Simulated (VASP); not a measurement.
# MoSeS in VASP: single point with PBEsol

Aim: the single point of MoSeS with PBEsol.

All numbers are computed with VASP 6.6.1; they aren't measurements. Logs are shortened: lines on timing, memory, paths and dates and some standing lists are left out, and cuts for length are marked.

## 1. The cell of the first run

The cell holds a slab with vacuum, 3 atoms: a = 3.245 Å, b = 3.245 Å, c = 25.980 Å, α = 90.00°, β = 90.00°, γ = 120.00°.

## 2. Single point, PBEsol

File INCAR:

```
SYSTEM = MoSeS
  PREC = Accurate
  ENCUT = 400
  EDIFF = 1E-6
  ISMEAR = 0
  SIGMA = 0.04
  LREAL = .False.
  LASPH = .True.
  NELM = 120
  ALGO = Normal
  ISIF = 2
  LWAVE = .False.
  LCHARG = .False.
  LDIPOL = .True.
  IDIPOL = 3
  DIPOL = 0.5 0.5 0.354
  GGA = PS
  NBANDS = 20
  GGA_COMPAT = .False.
  NELMDL = -8
```

File KPOINTS:

```
regular mesh
0
Gamma
  12 12 1
  0 0 0
```

File POSCAR:

```
MoSeS
1.0
    3.2446082269      0.0000000000      0.0000000000
   -1.6223041134      2.8099131499      0.0000000000
    0.0000000000      0.0000000000     25.9800000000
S Mo Se
1 1 1
Direct
    0.6666666667      0.3333333333      0.2937057311
    0.3333333333      0.6666666667      0.3522472524
    0.6666666667      0.3333333333      0.4171589499
```

Potentials or basis: VASP PAW PBE potentials, release 64 (S, Mo_sv, Se).

On the command line:

```
$ cat potpaw_PBE.64/S/POTCAR potpaw_PBE.64/Mo_sv/POTCAR potpaw_PBE.64/Se/POTCAR > POTCAR
$ mpirun -np 1 vasp_std > vasp.out
```

OUTCAR:

```text
SYSTEM = MoSeS
   PREC = Accurate
   ENCUT = 400
   EDIFF = 1E-6
   ISMEAR = 0
   LREAL = .False.
   LASPH = .True.
   NELM = 120
   ISIF = 2
   GGA = PS
   NELMDL = -8

 ion  position               nearest neighbor table
   1  0.667  0.333  0.294-   2 2.41   2 2.41   2 2.41
   2  0.333  0.667  0.352-   1 2.41   1 2.41   1 2.41   3 2.52   3 2.52   3 2.52
   3  0.667  0.333  0.417-   2 2.52   2 2.52   2 2.52

  LATTYP: Found a hexagonal cell.
 ALAT       =     3.2446082269
 C/A-ratio  =     8.0071300395

  Lattice vectors:

 A1 = (   3.2446082269,   0.0000000000,   0.0000000000)
 A2 = (  -1.6223041134,   2.8099131499,   0.0000000000)
 A3 = (   0.0000000000,   0.0000000000,  25.9800000000)

Analysis of symmetry for initial positions (statically):
=====================================================================
 Subroutine PRICEL returns:
 Original cell was already a primitive cell.

 Routine SETGRP: Setting up the symmetry group for a
 hexagonal supercell.

 Subroutine GETGRP returns: Found  6 space group operations
 (whereof  6 operations were pure point group operations)
 out of a pool of 24 trial point group operations.

The static configuration has the point symmetry C_3v.

Analysis of symmetry for dynamics (positions and initial velocities):
=====================================================================
 Subroutine PRICEL returns:
 Original cell was already a primitive cell.

 Routine SETGRP: Setting up the symmetry group for a
 hexagonal supercell.

 Subroutine GETGRP returns: Found  6 space group operations
 (whereof  6 operations were pure point group operations)
 out of a pool of 24 trial point group operations.

The dynamic configuration has the point symmetry C_3v.

 Subroutine INISYM returns: Found  6 space group operations
 (whereof  6 operations are pure point group operations),
 and found     1 'primitive' translations

----------------------------------------------------------------------------------------

                                     Primitive cell

  volume of cell :     236.8614

  direct lattice vectors                    reciprocal lattice vectors
     3.244608227  0.000000000  0.000000000     0.308203620  0.177941443  0.000000000
    -1.622304113  2.809913150  0.000000000     0.000000000  0.355882886  0.000000000
     0.000000000  0.000000000 25.980000000     0.000000000  0.000000000  0.038491147

  length of vectors
     3.244608227  3.244608227 25.980000000     0.355882886  0.355882886  0.038491147

  position of ions in fractional coordinates (direct lattice)
     0.666666667  0.333333333  0.293705731
     0.333333333  0.666666667  0.352247252
     0.666666667  0.333333333  0.417158950

  ion indices of the primitive-cell ions
   primitive index   ion index
                 1           1
                 2           2
                 3           3

----------------------------------------------------------------------------------------

 KPOINTS: regular mesh

Automatic generation of k-mesh.
 Grid dimensions read from file:
 generate k-points for:   12   12    1

 Generating k-lattice:

  Cartesian coordinates                     Fractional coordinates (reciprocal lattice)
     0.025683635  0.014828454  0.000000000     0.083333333 -0.000000000  0.000000000
     0.000000000  0.029656907  0.000000000     0.000000000  0.083333333  0.000000000
     0.000000000  0.000000000  0.038491147     0.000000000  0.000000000  1.000000000

  Length of vectors
     0.029656907  0.029656907  0.038491147

  Shift w.r.t. Gamma in fractional coordinates (k-lattice)
     0.000000000  0.000000000  0.000000000

 Subroutine IBZKPT returns following result:
 ===========================================

 Found     19 irreducible k-points:

 Following reciprocal coordinates:
            Coordinates               Weight
  0.000000  0.000000  0.000000      1.000000
  0.083333 -0.000000  0.000000      6.000000
  0.166667 -0.000000  0.000000      6.000000
  0.250000 -0.000000  0.000000      6.000000
  0.333333 -0.000000  0.000000      6.000000
  0.416667  0.000000  0.000000      6.000000
[... 11 lines left out ...]
  0.333333  0.250000  0.000000     12.000000
  0.333333  0.333333  0.000000      2.000000
   k-points           NKPTS =     19   k-points in BZ     NKDIM =     19   number of bands    NBANDS=     20
   number of dos      NEDOS =    301   number of ions     NIONS =      3
   total plane-waves  NPLWV = 103680
   dimension x,y,z NGX =    24 NGY =   24 NGZ =  180
   dimension x,y,z NGXF=    48 NGYF=   48 NGZF=  360
   ions per type =               1   1   1
   NGX,Y,Z   is equivalent  to a cutoff of  12.30, 12.30, 11.52 a.u.
   NGXF,Y,Z  is equivalent  to a cutoff of  24.59, 24.59, 23.04 a.u.
 SYSTEM =  MoSeS
   PREC   = accura    normal or accurate (medium, high low for compatibility)
   ISTART =      0    job   : 0-new  1-cont  2-samecut
   ICHARG =      2    charge: 1-file 2-atom 10-const
   ISPIN  =      1    spin polarized calculation?
   LNONCOLLINEAR =      F non collinear calculations
   LSORBIT =      F    spin-orbit coupling
   LASPH  =      T    aspherical Exc in radial PAW
   ENCUT  =  400.0 eV  29.40 Ry    5.42 a.u.   5.29  5.29 42.37*2*pi/ulx,y,z
   NELM   =    120;   NELMIN=  2; NELMDL= -8     # of ELM steps
   EDIFF  = 0.1E-05   stopping-criterion for ELM
   LREAL  =      F    real-space projection
   EDIFFG = 0.1E-04   stopping-criterion for IOM
   NSW    =      0    number of steps for IOM
   IBRION =     -1    ionic relax: 0-MD 1-quasi-New 2-CG
   NFREE  =      0    steps in history (QN), initial steepest desc. (CG)
   ISIF   =      2    stress and relaxation
   ISYM   =      2    0-nonsym 1-usesym 2-fastsym
   POTIM  = 0.5000    time-step for ionic-motion
   TEBEG  =    0.0;   TEEND  =   0.0 temperature during run
   PSTRESS=    0.0 pullay stress
   NELECT =      26.0000    total number of electrons
   NUPDOWN=      -1.0000    fix difference up-down
   EMIN   =  10.00;   EMAX   =-10.00  energy-range for DOS
   EFERMI =   0.00;   METHOD = LEGACY
   ISMEAR =     0;   SIGMA  =   0.04  broadening in eV -4-tet -1-fermi 0-gaus
   EFERMI_NEDOS =   21; number of points for ismear=-14 and -15
   IALGO  =     38    algorithm
   IMIX   =      4    mixing-type and parameters
     AMIX     =   0.40;   BMIX     =  1.00
     AMIX_MAG =   1.60;   BMIX_MAG =  1.00
  volume/ion in A,a.u.               =      78.95       532.81
  Fermi-wavevector in a.u.,A,eV,Ry     =   0.783853  1.481267  8.359762  0.614425
  Thomas-Fermi vector in A             =   1.887866
   LORBIT       =      0    0 simple, 1 ext, 2 COOP (PROOUT), +10 PAW based schemes
   GGA     = PS    functional components
   LHFCALC =     F    Hartree Fock is set to
   AEXX    =    0.0000 exact exchange contribution
   IVDW    =     0    specifies the selected vdW correction
   LEPSILON=     F    determine dielectric tensor
   LRPA    =     F    only Hartree local field effects (RPA)
 non-spin polarized calculation
 Gauss-broadening in eV      SIGMA  =   0.04
  energy-cutoff  :      400.00
  volume of cell :      236.86
 maximum number of plane-waves:      4336
 NGX is ok and might be reduce to    24
   NGX = 11   NGY = 11   NGZ = 85

 dipolmoment           0.000000      0.000000      0.000015 electrons x Angstroem

 number of electron      26.0000001 magnetization

 dipolmoment           0.000000      0.000000     -0.034816 electrons x Angstroem

 Free energy of the ion-electron system (eV)
  ---------------------------------------------------
  ext. energy  EPLUGINS =         0.00000000
  ---------------------------------------------------
  free energy    TOTEN  =       -22.46610823 eV

  energy without entropy =      -22.46610823  energy(sigma->0) =      -22.46610823

 E-fermi :  -2.4550     XC(G=0):  -3.0135

 val. band max:       -2.7894679999   @ k =   0.0000   0.0000   0.0000
 cond. band min:      -1.2550304315   @ k =   0.3333   0.3333   0.0000
 fundamental gap:      1.5344375684
 Fermi energy:        -2.4550255174

 k-point     1 :       0.0000    0.0000    0.0000
  band No.  band energies     occupation
      1     -63.5178      2.00000
      2     -37.7066      2.00000
      3     -37.5107      2.00000
      4     -37.5107      2.00000
      5     -17.0481      2.00000
      6     -15.6880      2.00000
[... 12 lines left out ...]
     19       2.8062      0.00000
     20       2.9009      0.00000

 k-point     2 :       0.0833   -0.0000    0.0000
  band No.  band energies     occupation
      1     -63.5158      2.00000
      2     -37.7022      2.00000
      3     -37.5324      2.00000
      4     -37.5158      2.00000
      5     -16.9493      2.00000
      6     -15.6403      2.00000
[... 12 lines left out ...]
     19       3.0072      0.00000
     20       3.0339      0.00000

 k-point     3 :       0.1667   -0.0000    0.0000
  band No.  band energies     occupation
      1     -63.5104      2.00000
      2     -37.6905      2.00000
      3     -37.5903      2.00000
      4     -37.5292      2.00000
      5     -16.6672      2.00000
      6     -15.5048      2.00000
[... 12 lines left out ...]
     19       3.4191      0.00000
     20       3.4288      0.00000

 k-point     4 :       0.2500   -0.0000    0.0000
  band No.  band energies     occupation
      1     -63.5030      2.00000
      2     -37.6745      2.00000
      3     -37.6683      2.00000
      4     -37.5473      2.00000
      5     -16.2462      2.00000
      6     -15.3054      2.00000
[... 12 lines left out ...]
     19       3.9866      0.00000
     20       4.0728      0.00000

 k-point     5 :       0.3333   -0.0000    0.0000
  band No.  band energies     occupation
      1     -63.4956      2.00000
      2     -37.7455      2.00000
      3     -37.6584      2.00000
      4     -37.5653      2.00000
      5     -15.7691      2.00000
      6     -15.0845      2.00000
[... 12 lines left out ...]
     19       4.5819      0.00000
     20       4.7475      0.00000

 k-point     6 :       0.4167    0.0000    0.0000
  band No.  band energies     occupation
      1     -63.4901      2.00000
      2     -37.8015      2.00000
      3     -37.6466      2.00000
      4     -37.5785      2.00000
      5     -15.3699      2.00000
      6     -14.9030      2.00000
[... 12 lines left out ...]
     19       4.6802      0.00000
     20       4.8503      0.00000

 k-point     7 :       0.5000   -0.0000    0.0000
  band No.  band energies     occupation
      1     -63.4881      2.00000
      2     -37.8219      2.00000
      3     -37.6423      2.00000
      4     -37.5833      2.00000
      5     -15.2107      2.00000
      6     -14.8296      2.00000
[... 12 lines left out ...]
     19       4.8659      0.00000
     20       5.0787      0.00000
[... 162 lines left out ...]
 k-point    15 :       0.3333    0.1667    0.0000
  band No.  band energies     occupation
      1     -63.4881      2.00000
      2     -37.7830      2.00000
      3     -37.6423      2.00000
      4     -37.6231      2.00000
      5     -15.2324      2.00000
      6     -14.8223      2.00000
[... 12 lines left out ...]
     19       5.2953      0.00000
     20       5.8145      0.00000

 k-point    16 :       0.4167    0.1667    0.0000
  band No.  band energies     occupation
      1     -63.4864      2.00000
      2     -37.7966      2.00000
      3     -37.6386      2.00000
      4     -37.6315      2.00000
      5     -15.0937      2.00000
      6     -14.7538      2.00000
[... 12 lines left out ...]
     19       5.8134      0.00000
     20       6.2475      0.00000

 k-point    17 :       0.2500    0.2500    0.0000
  band No.  band energies     occupation
      1     -63.4881      2.00000
      2     -37.7647      2.00000
      3     -37.6424      2.00000
      4     -37.6418      2.00000
      5     -15.2396      2.00000
      6     -14.8198      2.00000
[... 12 lines left out ...]
     19       5.2192      0.00000
     20       5.6369      0.00000

 k-point    18 :       0.3333    0.2500    0.0000
  band No.  band energies     occupation
      1     -63.4854      2.00000
      2     -37.7687      2.00000
      3     -37.6727      2.00000
      4     -37.6365      2.00000
      5     -15.0257      2.00000
      6     -14.7083      2.00000
[... 12 lines left out ...]
     19       5.0611      0.00000
     20       6.2245      0.00000

 k-point    19 :       0.3333    0.3333    0.0000
  band No.  band energies     occupation
      1     -63.4844      2.00000
      2     -37.7460      2.00000
      3     -37.7083      2.00000
      4     -37.6342      2.00000
      5     -14.9492      2.00000
      6     -14.6632      2.00000
[... 12 lines left out ...]
     19       4.3664      0.00000
     20       6.6055      0.00000

------------------------ aborting loop because EDIFF is reached ----------------------------------------

 vacuum level on the upper side and lower side of the slab       (xc-potential included)        -0.346         0.331

  FORCE on cell =-STRESS in cart. coord.  units (eV):
  Direction    XX          YY          ZZ          XY          YZ          ZX
  --------------------------------------------------------------------------------------
  -------------------------------------------------------------------------------------
  Total       -1.2940886     -1.2940886     -0.4358389     -0.0000000      0.0000000      0.0000000
  in kB       -8.7534707     -8.7534707     -2.9481003     -0.0000000      0.0000000      0.0000000
  external PRESSURE =      -6.8183472 kB  Pullay stress =       0.0000000 kB

 VOLUME and BASIS-vectors are now :
 -----------------------------------------------------------------------------
  energy-cutoff  :      400.00
  volume of cell :      236.86
      direct lattice vectors                 reciprocal lattice vectors
     3.244608227  0.000000000  0.000000000     0.308203620  0.177941443  0.000000000
    -1.622304113  2.809913150  0.000000000     0.000000000  0.355882886  0.000000000
     0.000000000  0.000000000 25.980000000     0.000000000  0.000000000  0.038491147

 POSITION                                       TOTAL-FORCE (eV/Angst)
 -----------------------------------------------------------------------------------
      1.62230      0.93664      7.63047        -0.000000     -0.000000      0.171499
     -0.00000      1.87328      9.15138        -0.000000      0.000000     -0.135496
      1.62230      0.93664     10.83779         0.000000     -0.000000     -0.036002
 -----------------------------------------------------------------------------------
    total drift:                                0.000000     -0.000000     -0.000700

  FREE ENERGIE OF THE ION-ELECTRON SYSTEM (eV)
  ---------------------------------------------------
  free  energy   TOTEN  =       -22.4661082256 eV

  energy  without entropy=      -22.4661082256  energy(sigma->0) =      -22.46610823

 vacuum level on the upper side and lower side of the slab         2.532         3.224
```

It took 2.1 min on 1 thread of Intel Xeon 8481C, shared host; peak memory 0.31 GiB.

What came out:

```yaml
Free_energy: -22.4661 eV
Largest_force: 0.171 eV/Å
Band_gap_on_the_k_mesh: 1.53 eV (least direct gap 1.57 eV)
```

Forces on the atoms (eV/Å):
```
S    0.000  0.000  0.171
Mo   0.000  0.000 -0.135
Se   0.000  0.000 -0.036
```

Caveat: the PAW data sets were made with another functional, which shifts forces and pressure a little.
